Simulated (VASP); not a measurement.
Ag:

```xyz
8
Lattice="5.1483 0.0000 0.0000 0.0000 5.1483 0.0000 0.0000 0.0000 5.1483" Properties=species:S:1:pos:R:3 pbc="T T T"
Ag    0.0000    0.0000    0.0000
Ag    2.5741    2.5741    2.5741
Ag    1.2871    0.0000    2.5741
Ag    3.8612    0.0000    2.5741
Ag    2.5741    1.2871    0.0000
Ag    2.5741    3.8612    0.0000
Ag    0.0000    2.5741    1.2871
Ag    0.0000    2.5741    3.8612
```

* Program: VASP 6.6.1
* Task: relaxation of cell and atoms
* Functional: RPBE
* Potentials or basis: VASP PAW PBE potentials, release 64 (Ag)
* Cutoff: 500 eV
* k mesh: 5 × 5 × 5
* Occupations: fermi-dirac, width 0.1 eV
* Spin: no spin polarisation

At the start: pressure 12.1 GPa; volume 17.06 Å³/atom.

Question: How do energy, volume and symmetry change on relaxing?

Answer: Over 3 steps the energy falls by 73.9 meV/atom and the volume is 19.30 Å³/atom (+13.1 %); space group Pm-3n (No. 223, to 0.1 Å) before and after.

The path:
| step | energy change (eV) | largest force (eV/Å) | pressure (GPa) | volume (Å³) |
| --- | --- | --- | --- | --- |
| 1 | 0.0000 | 0.0000 | 12.06 | 136.45 |
| 2 | -0.4950 | 0.0000 | -3.27 | 163.42 |
| 3 | -0.5915 | 0.0000 | 0.07 | 154.36 |

Final structure:
```
Ag
1.0
     5.36431    0.00000    0.00000
     0.00000    5.36431    0.00000
     0.00000    0.00000    5.36431
Ag
8
Direct
  0.00000 0.00000 0.00000
  0.50000 0.50000 0.50000
  0.25000 0.00000 0.50000
  0.75000 0.00000 0.50000
  0.50000 0.25000 0.00000
  0.50000 0.75000 0.00000
  0.00000 0.50000 0.25000
  0.00000 0.50000 0.75000
```

Caveat: the PAW data sets were made with another functional, which shifts forces and pressure a little.

The RPBE cell relaxation behind this (8 atoms in its input) took 2.8 min of wall time on one MPI rank of Intel Xeon 8481C. Launch command: `mpirun -np 1 vasp_std > vasp.out`. The host was shared, so the time is rough.
